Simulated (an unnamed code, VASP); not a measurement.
## One calculation of TaN, two programs

```
CELL_PARAMETERS angstrom
0.00000 2.09729 2.17900
2.26071 0.00000 2.17900
2.26071 2.09729 0.00000
ATOMIC_POSITIONS crystal
Ta 0.50000 0.50000 0.50000
N 0.00000 0.00000 0.00000
```

Change from the starting cell: strain +0.0375 x Voigt [1, -1, 0, 0, 0, 0], atoms carried along.

Alike in both runs: task single point; functional PBEsol; k mesh 18 × 18 × 18; occupations gaussian, width 0.15 eV; no spin polarisation.

|  | VASP | unnamed code |
| --- | --- | --- |
| version | VASP 6.6.1 | unnamed code |
| potentials or method | VASP PAW PBE potentials, release 64 (Ta_pv, N) | scalar-relativistic, plane waves, PAW |
| plane-wave cutoff (eV) | 520 | 420 |
| valence electrons in the cell | 16 | 18 |

|  | VASP | unnamed code | unnamed code less VASP |
| --- | --- | --- | --- |
| gap on the k mesh at the Fermi level (eV) | none | none | - |
| pressure (GPa) | 10.0 | 8.9 | -1.10 |
| traceless stress, the component that is largest in VASP (GPa) | 26.74 | 26.48 | -0.262 |

VASP's potentials were made for PBE, not for PBEsol. A gap of «none» marks a metal or a gap that the smearing closes. VASP's potentials hold 16 valence electrons a cell and the unnamed code's 18, so a difference there can come from the potentials and not from the codes.

Spin-orbit coupling is off throughout.

Cost of the runs:

|  | VASP | unnamed code |
| --- | --- | --- |
| wall time | not given | 12 s |
| run on | 1 core | 1 thread |
| processor | Intel Xeon Platinum 8488C (Sapphire Rapids) | Intel Xeon Platinum 8488C (Sapphire Rapids) |
| launch command | `mpirun -np 1 vasp_std > vasp.out` | `dft run input.yaml --threads 1 --pin off --max-ram 2560MiB --backend cpu --events-out ev --progress --plain --runs-dir out` |

Each time is that of a single run on a shared host, so it is rough. A run may also have computed things that aren't shown. The unnamed code was a development build. These times show the scale of the cost.
